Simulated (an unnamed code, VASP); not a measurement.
# Sc2TiN3: VASP beside the unnamed code

The input INCAR:

```
SYSTEM = Sc2TiN3
  ALGO = Normal
  EDIFF = 1E-6
  ENCUT = 600
  GGA = PE
  GGA_COMPAT = .FALSE.
  ISIF = 2
  ISMEAR = 0
  ISPIN = 2
  LASPH = .TRUE.
  LCHARG = .FALSE.
  LMAXMIX = 4
  LORBIT = 11
  LREAL = .FALSE.
  LWAVE = .FALSE.
  MAGMOM = 0 0 1 0 0 0
  NBANDS = 38
  NELM = 200
  PREC = Accurate
  SIGMA = 0.1
```

KPOINTS

```
k-points
0
G
  6 6 6
  0 0 0
```

File POSCAR:

```
Sc2TiN3
1.0
   -1.5555091655      2.2096653071      4.6882096861
    1.5555091655     -2.2096653071      4.6882096861
    1.5555091655      2.2096653071     -4.6882096861
Sc Ti N
2 1 3
Direct
    0.6671278948      0.6671278948      0.0000000000
    0.3328721052      0.3328721052      0.0000000000
    0.0000000000      0.0000000000      0.0000000000
    0.8411942245      0.3411942245      0.5000000000
    0.1588057755      0.6588057755      0.5000000000
    0.5000000000      0.0000000000      0.5000000000
```

Input for the unnamed code:

```yaml
crystal:
  lattice:
    - [-1.5555091655, 2.2096653071, 4.6882096861]
    - [1.5555091655, -2.2096653071, 4.6882096861]
    - [1.5555091655, 2.2096653071, -4.6882096861]
  atoms:
    - { symbol: Sc, position: [0.6671278948, 0.6671278948, 0.0] }
    - { symbol: Sc, position: [0.3328721052, 0.3328721052, 0.0] }
    - { symbol: Ti, position: [0.0, 0.0, 0.0], spin: 1.0 }
    - { symbol: "N", position: [0.8411942245, 0.3411942245, 0.5] }
    - { symbol: "N", position: [0.1588057755, 0.6588057755, 0.5] }
    - { symbol: "N", position: [0.5, 0.0, 0.5] }
basis:
  ecutwfc: 420
kpoints:
  mp_grid: { grid: [6, 6, 6] }
hamiltonian:
  xc: pbe
scf:
  occupations: { method: gaussian, width: 0.1 }
  lower_state_search: "off"
output:
  forces: true
  stress: true
  eigenvalues: true
  populations: true
magnetization:
  spin_polarized: true
```

Alike in both runs: task single point; functional PBE; k mesh 6 × 6 × 6; occupations gaussian, width 0.1 eV; collinear spin.

|  | VASP | unnamed code |
| --- | --- | --- |
| version | VASP 6.6.1 | unnamed code |
| potentials or method | VASP PAW PBE potentials, release 64 (Sc_sv, Ti_sv, N) | scalar-relativistic, plane waves, PAW |
| plane-wave cutoff (eV) | 600 | 420 |
| valence electrons in the cell | 49 | 49 |

```tsv
	VASP	unnamed code	unnamed code less VASP
gap on the k mesh at the Fermi level (eV)	none	none	-
pressure (GPa)	0.3	-0.4	-0.71
traceless stress, the component that is largest in VASP (GPa)	0.08	0.08	-0.007
rms of the force components (eV/Å)	0.034	0.036	+0.0018
net moment per atom (μB)	0.00	0.00	0.000
```

Atom by atom the forces differ by 0.007 eV/Å (rms over components). A gap of «none» marks a metal or a gap that the smearing closes. The functional is the same, so the differences come from potentials, cutoffs and numerics. The unnamed code's warnings: seeded moment not kept.

The k mesh is coarse, so the values compare programs but aren't converged.

How long it took:

|  | VASP | unnamed code |
| --- | --- | --- |
| wall time | not given | 9.2 s |
| run on | 1 core | 1 thread |
| processor | virtual AMD Turin | Intel Xeon 6975P-C (Granite Rapids) |
| launch command | `mpirun -np 1 vasp_std > vasp.out` | `dft run input.yaml --threads 1 --pin off --max-ram 2560MiB --backend cpu --events-out ev --progress --plain --runs-dir out` |

Each time is that of a single run on a host shared with other jobs, which can slow it. A run may also have computed things that aren't shown. The unnamed code was a development build.
